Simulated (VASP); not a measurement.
# Sn (I4_1/amd) in VASP: further runs

Runs on Sn. Level: PBE. Tasks: single point.

Program: VASP 6.6.1. These are calculated values, not measurements. Logs are shortened: lines on timing, memory, paths and dates and some standing lists are left out, and cuts for length are marked.

**1. The cell of the first run**

It takes space group I4_1/amd (No. 141, tetragonal). The conventional cell has a = 6.208 Å, b = 6.208 Å, c = 2.870 Å, α = 90.00°, β = 90.00°, γ = 90.00°. Within 3.8 Å of Sn (site symmetry -4m2) lie 10 Sn at 2.87 to 3.78 Å.

**2. Single point, PBE**

The input, INCAR:

```
ALGO = Fast
EDIFF = 1E-6
ENCUT = 520
GGA = PE
ISIF = 2
ISMEAR = 0
LASPH = T
LCHARG = F
LREAL = F
LWAVE = F
NBANDS = 21
NELM = 100
PREC = Accurate
SIGMA = 0.15
```

The input, KPOINTS:

```
k-points
0
Gamma
  18 18 18
```

The input, POSCAR:

```
Sn
1.0
   -3.1038098185      3.1038098185      1.4350810438
    3.1038098185     -3.1038098185      1.4350810438
    3.1038098185      3.1038098185     -1.4350810438
Sn
2
Direct
    0.7500000000      0.2500000000      0.5000000000
    0.0000000000      0.0000000000      0.0000000000
```

Potentials or basis: VASP PAW PBE potentials, release 64 (Sn_d).

Launch:

```sh
$ cat potpaw_PBE.64/Sn_d/POTCAR > POTCAR
$ mpirun -np 1 vasp_std > vasp.out
```

OUTCAR:

```text
EDIFF = 1E-6
   ENCUT = 520
   GGA = PE
   ISIF = 2
   ISMEAR = 0
   LASPH = T
   LREAL = F
   NELM = 100
   PREC = Accurate

 ion  position               nearest neighbor table
   1  0.750  0.250  0.500-   2 3.19   2 3.19   2 3.19   2 3.19
   2  0.000  0.000  0.000-   1 3.19   1 3.19   1 3.19   1 3.19

  LATTYP: Found a body centered tetragonal cell.
 ALAT       =     6.2076196370
 C/A-ratio  =     0.4623611393

  Lattice vectors:

 A1 = (  -3.1038098185,   3.1038098185,   1.4350810438)
 A2 = (   3.1038098185,  -3.1038098185,   1.4350810438)
 A3 = (   3.1038098185,   3.1038098185,  -1.4350810438)

Analysis of symmetry for initial positions (statically):
=====================================================================
 Subroutine PRICEL returns:
 Original cell was already a primitive cell.

 Routine SETGRP: Setting up the symmetry group for a
 body centered tetragonal supercell.

 Subroutine GETGRP returns: Found 16 space group operations
 (whereof  8 operations were pure point group operations)
 out of a pool of 16 trial point group operations.

The static configuration has the point symmetry D_2d.
 The point group associated with its full space group is D_4h.

Analysis of symmetry for dynamics (positions and initial velocities):
=====================================================================
 Subroutine PRICEL returns:
 Original cell was already a primitive cell.

 Routine SETGRP: Setting up the symmetry group for a
 body centered tetragonal supercell.

 Subroutine GETGRP returns: Found 16 space group operations
 (whereof  8 operations were pure point group operations)
 out of a pool of 16 trial point group operations.

The dynamic configuration has the point symmetry D_2d.
 The point group associated with its full space group is D_4h.

 Subroutine INISYM returns: Found 16 space group operations
 (whereof  8 operations are pure point group operations),
 and found     1 'primitive' translations

----------------------------------------------------------------------------------------

                                     Primitive cell

  volume of cell :      55.3002

  direct lattice vectors                    reciprocal lattice vectors
[... 73 lines left out ...]
   dimension x,y,z NGXF=    72 NGYF=   72 NGZF=   72
   ions per type =               2
   NGX,Y,Z   is equivalent  to a cutoff of  12.96, 12.96, 12.96 a.u.
   NGXF,Y,Z  is equivalent  to a cutoff of  25.92, 25.92, 25.92 a.u.
 SYSTEM =  unknown system
   PREC   = accura    normal or accurate (medium, high low for compatibility)
   ISTART =      0    job   : 0-new  1-cont  2-samecut
   ICHARG =      2    charge: 1-file 2-atom 10-const
   ISPIN  =      1    spin polarized calculation?
   LNONCOLLINEAR =      F non collinear calculations
   LSORBIT =      F    spin-orbit coupling
   LASPH  =      T    aspherical Exc in radial PAW
   ENCUT  =  520.0 eV  38.22 Ry    6.18 a.u.   8.59  8.59  8.59*2*pi/ulx,y,z
   NELM   =    100;   NELMIN=  2; NELMDL= -5     # of ELM steps
   EDIFF  = 0.1E-05   stopping-criterion for ELM
   LREAL  =      F    real-space projection
[... 7 lines left out ...]
   TEBEG  =    0.0;   TEEND  =   0.0 temperature during run
   PSTRESS=    0.0 pullay stress
   NELECT =      28.0000    total number of electrons
   NUPDOWN=      -1.0000    fix difference up-down
   EMIN   =  10.00;   EMAX   =-10.00  energy-range for DOS
   EFERMI =   0.00;   METHOD = LEGACY
   ISMEAR =     0;   SIGMA  =   0.15  broadening in eV -4-tet -1-fermi 0-gaus
   EFERMI_NEDOS =   21; number of points for ismear=-14 and -15
   IALGO  =     68    algorithm
   IMIX   =      4    mixing-type and parameters
     AMIX     =   0.40;   BMIX     =  1.00
     AMIX_MAG =   1.60;   BMIX_MAG =  1.00
  volume/ion in A,a.u.               =      27.65       186.59
  Fermi-wavevector in a.u.,A,eV,Ry     =   1.304824  2.465760 23.164816  1.702566
  Thomas-Fermi vector in A             =   2.435734
   LORBIT       =      0    0 simple, 1 ext, 2 COOP (PROOUT), +10 PAW based schemes
   GGA     = PE    functional components
   LHFCALC =     F    Hartree Fock is set to
   AEXX    =    0.0000 exact exchange contribution
   IVDW    =     0    specifies the selected vdW correction
   LEPSILON=     F    determine dielectric tensor
   LRPA    =     F    only Hartree local field effects (RPA)
 non-spin polarized calculation
 RMM-DIIS sequential band-by-band and
 Gauss-broadening in eV      SIGMA  =   0.15
  energy-cutoff  :      520.00
  volume of cell :       55.30
 maximum number of plane-waves:      1522
   NGX = 17   NGY = 17   NGZ = 17

 number of electron      27.9999995 magnetization

 Free energy of the ion-electron system (eV)
  ---------------------------------------------------
  ext. energy  EPLUGINS =         0.00000000
  ---------------------------------------------------
  free energy    TOTEN  =        -7.37619636 eV

  energy without entropy =       -7.36216582  energy(sigma->0) =       -7.36918109

 E-fermi :   7.7360     XC(G=0): -10.1943

 val. band max:        7.7350601290   @ k =  -0.1667  -0.2778   0.1667
 cond. band min:       7.7392333738   @ k =   0.5000   0.1111   0.0556
 fundamental gap:      0.0041732447
 Fermi energy:         7.7360286086

 k-point     1 :       0.0000    0.0000    0.0000
  band No.  band energies     occupation
      1     -14.0367      2.00000
      2     -14.0005      2.00000
      3     -13.8626      2.00000
      4     -13.7685      2.00000
      5     -13.5971      2.00000
      6     -13.5731      2.00000
[... 565 lines left out ...]
     20      16.7558      0.00000
     21      17.2391      0.00000

 [... further k-points ...]

------------------------ aborting loop because EDIFF is reached ----------------------------------------

  FORCE on cell =-STRESS in cart. coord.  units (eV):
  Direction    XX          YY          ZZ          XY          YZ          ZX
  --------------------------------------------------------------------------------------
  -------------------------------------------------------------------------------------
  Total       -0.4584725     -0.4584725      4.5722691      0.0000000      0.0000000      0.0000000
  in kB      -13.2830318    -13.2830318    132.4694526      0.0000000      0.0000000      0.0000000
  external PRESSURE =      35.3011297 kB  Pullay stress =       0.0000000 kB

 VOLUME and BASIS-vectors are now :
 -----------------------------------------------------------------------------
  energy-cutoff  :      520.00
  volume of cell :       55.30
      direct lattice vectors                 reciprocal lattice vectors
    -3.103809818  3.103809818  1.435081044     0.000000000  0.161092344  0.348412379
     3.103809818 -3.103809818  1.435081044     0.161092344  0.000000000  0.348412379
     3.103809818  3.103809818 -1.435081044     0.161092344  0.161092344  0.000000000

 POSITION                                       TOTAL-FORCE (eV/Angst)
 -----------------------------------------------------------------------------------
      0.00000      3.10381      0.71754         0.000000     -0.000000     -0.000000
      0.00000      0.00000      0.00000        -0.000000      0.000000      0.000000
 -----------------------------------------------------------------------------------
    total drift:                               -0.000000      0.000000     -0.000000

  FREE ENERGIE OF THE ION-ELECTRON SYSTEM (eV)
  ---------------------------------------------------
  free  energy   TOTEN  =        -7.3761963597 eV

  energy  without entropy=       -7.3621658186  energy(sigma->0) =       -7.36918109
```

OSZICAR:

```text
N       E                     dE             d eps       ncg     rms          rms(c)
DAV:   1     0.223456498986E+03    0.22346E+03   -0.14444E+04 20486   0.207E+03
DAV:   2     0.158823612841E+02   -0.20757E+03   -0.20340E+03 20295   0.455E+02
DAV:   3    -0.666001896242E+01   -0.22542E+02   -0.22369E+02 23427   0.135E+02
DAV:   4    -0.737327145205E+01   -0.71325E+00   -0.71280E+00 22915   0.265E+01
DAV:   5    -0.740220109315E+01   -0.28930E-01   -0.28929E-01 28802   0.505E+00    0.242E+00
RMM:   6    -0.738196479231E+01    0.20236E-01   -0.27347E-02 24842   0.200E+00    0.140E+00
RMM:   7    -0.737597146643E+01    0.59933E-02   -0.23229E-02 24848   0.172E+00    0.144E-01
RMM:   8    -0.737605264187E+01   -0.81175E-04   -0.35495E-03 27161   0.666E-01    0.517E-02
RMM:   9    -0.737618197329E+01   -0.12933E-03   -0.12013E-03 31796   0.279E-01    0.275E-02
RMM:  10    -0.737619340460E+01   -0.11431E-04   -0.10732E-04 27731   0.115E-01    0.887E-03
RMM:  11    -0.737619589412E+01   -0.24895E-05   -0.54029E-05 30238   0.684E-02    0.603E-03
RMM:  12    -0.737619648163E+01   -0.58751E-06   -0.11786E-05 26385   0.269E-02    0.194E-03
RMM:  13    -0.737619635967E+01    0.12196E-06   -0.11132E-06 13693   0.115E-02
   1 F= -.73761964E+01 E0= -.73691811E+01  d E =-.140305E-01
```

Wall time 4.1 min (1 thread of Intel Xeon 6975P-C (Granite Rapids), shared host); peak memory 0.54 GiB.

Results:

```
Free energy            : -7.3762 eV
Pressure               : 3.5 GPa
Band gap on the k mesh : zero (bands 14 and 15 overlap by 2.95 eV)
```

Levels at points of the mesh, in eV from the Fermi level:
```tsv
k point	band 10	band 11	band 12	band 13	band 14	band 15	band 16	band 17	band 18	band 19
(0.00, 0.00, 0.00)	-21.25	-11.08	-5.33	-2.53	-2.53	2.51	4.56	4.56	7.99	8.68
(0.50, 0.00, 0.00)	-21.14	-5.69	-4.75	-2.39	-2.23	-0.26	2.65	2.83	4.39	6.56
(0.50, 0.50, 0.00)	-21.29	-9.19	-9.19	-0.27	-0.27	0.29	0.29	9.00	9.00	9.05
(0.50, 0.50, 0.50)	-21.31	-8.29	-8.29	-4.82	-4.82	6.90	6.90	8.35	8.35	11.29
```

Caveat: the stress differs along the axes, from -1 to 13 GPa; spin-orbit coupling is left out, which moves the levels of the heavy elements.

**3. Single point, PBE**

The input, INCAR:

```
PREC = Accurate
ENCUT = 520
EDIFF = 1E-6
ISMEAR = 0
SIGMA = 0.15
LREAL = False
LASPH = True
NELM = 60
ALGO = Fast
ISIF = 2
LWAVE = False
LCHARG = False
GGA = PE
NBANDS = 21
```

The input, KPOINTS:

```
Automatic mesh
0
Gamma
  18 18 18
```

The input, POSCAR:

```
Sn
1.0
   -2.7667780984      2.7667780984      1.8060009511
    2.7667780984     -2.7667780984      1.8060009511
    2.7667780984      2.7667780984     -1.8060009511
Sn
2
Direct
    0.7500000000      0.2500000000      0.5000000000
    0.0000000000      0.0000000000      0.0000000000
```

Potentials or basis: VASP PAW PBE potentials, release 64 (Sn_d).

Launch:

```sh
$ cat potpaw_PBE.64/Sn_d/POTCAR > POTCAR
$ mpirun -np 1 vasp_std > vasp.out
```

Run time: 2.6 min. Hardware: 1 thread of Intel Xeon 6975P-C (Granite Rapids), shared host; peak memory 0.51 GiB.

The run converged. Its results:

```yaml
Free_energy: -7.4198 eV
Pressure: 3.7 GPa
Band_gap_on_the_k_mesh: zero (bands 14 and 15 overlap by 5.06 eV)
```

Stress tensor (GPa, compression positive):
```
 6.25  0.00  0.00
 0.00  6.25  0.00
 0.00  0.00 -1.43
```

Levels at points of the mesh, in eV from the Fermi level:
```csv
k point,band 12,band 13,band 14,band 15,band 16,band 17
"(0.00, 0.00, 0.00)",-1.98,-1.31,-1.31,3.69,4.44,4.54
"(0.50, 0.00, 0.00)",-5.92,-1.95,-1.75,-1.09,2.13,3.21
"(0.50, 0.50, 0.00)",-8.54,1.03,1.03,2.86,2.86,4.06
"(0.50, 0.50, 0.50)",-6.83,-4.58,-4.58,2.21,2.21,10.57
```

Caveat: the stress differs along the axes, from -1 to 6 GPa; spin-orbit coupling is left out, which moves the levels of the heavy elements.

**4. Single point, PBE**

The input, INCAR:

```
ALGO = Fast
EDIFF = 1E-6
ENCUT = 520
GGA = PE
ISIF = 2
ISMEAR = 0
LASPH = T
LCHARG = F
LREAL = F
LWAVE = F
NBANDS = 21
NELM = 80
PREC = Accurate
SIGMA = 0.15
```

The input, KPOINTS:

```
k-points
0
Gamma
  18 18 18
```

The input, POSCAR:

```
Sn
1.0
   -3.0230045586      3.0230045586      1.5128261709
    3.0230045586     -3.0230045586      1.5128261709
    3.0230045586      3.0230045586     -1.5128261709
Sn
2
Direct
    0.7500000000      0.2500000000      0.5000000000
    0.0000000000      0.0000000000      0.0000000000
```

Launch:

```sh
$ cat potpaw_PBE.64/Sn_d/POTCAR > POTCAR
$ mpirun -np 1 vasp_std > vasp.out
```

Wall time 3.9 min (1 thread of Intel Xeon 6975P-C (Granite Rapids), shared host); peak memory 0.53 GiB.

Results (log left out):

```
Free energy            : -7.5630 eV
Pressure               : 1.8 GPa
Band gap on the k mesh : zero (bands 14 and 15 overlap by 3.67 eV)
```

Stress tensor (GPa, compression positive):
```
-0.15  0.00  0.00
 0.00 -0.15  0.00
 0.00  0.00  5.60
```

Levels at points of the mesh, in eV from the Fermi level:
```csv
k point,band 11,band 12,band 13,band 14,band 15,band 16,band 17,band 18
"(0.00, 0.00, 0.00)",-11.01,-4.53,-2.23,-2.23,2.74,5.37,5.37,8.00
"(0.50, 0.00, 0.00)",-6.29,-5.02,-2.40,-1.95,-0.69,2.44,2.78,4.45
"(0.50, 0.50, 0.00)",-8.97,-8.97,0.17,0.17,0.90,0.90,7.41,7.41
"(0.50, 0.50, 0.50)",-7.88,-7.88,-4.75,-4.75,6.63,6.63,8.05,8.05
```

Caveat: the stress differs along the axes, from -0 to 6 GPa; spin-orbit coupling is left out, which moves the levels of the heavy elements.

**5. Summary**

```csv
cell,gap on the mesh (eV),pressure (GPa)
"a = 4.618 Å, angles 95.5, 95.5, 143.8°, 2 atoms",none,3.5
"a = 4.309 Å, angles 100.1, 100.1, 130.4°, 2 atoms",none,3.7
"a = 4.535 Å, angles 96.4, 96.4, 141.0°, 2 atoms",none,1.8
```

Alike in all rows: task single point; level PBE; potentials or basis VASP PAW PBE potentials, release 64 (Sn_d); no spin polarisation; k mesh 18 × 18 × 18; cutoff (eV) 520; smearing gaussian 0.15 eV.

Caveats: spin-orbit coupling is left out, which moves the levels of the heavy elements; the stress differs along the axes, from -1 to 13 GPa (at least some runs); the stress differs along the axes, from -1 to 6 GPa (at least some runs); the stress differs along the axes, from -0 to 6 GPa (at least some runs).

Total energies depend on the potentials used, so only differences within one code and one set of settings carry meaning.
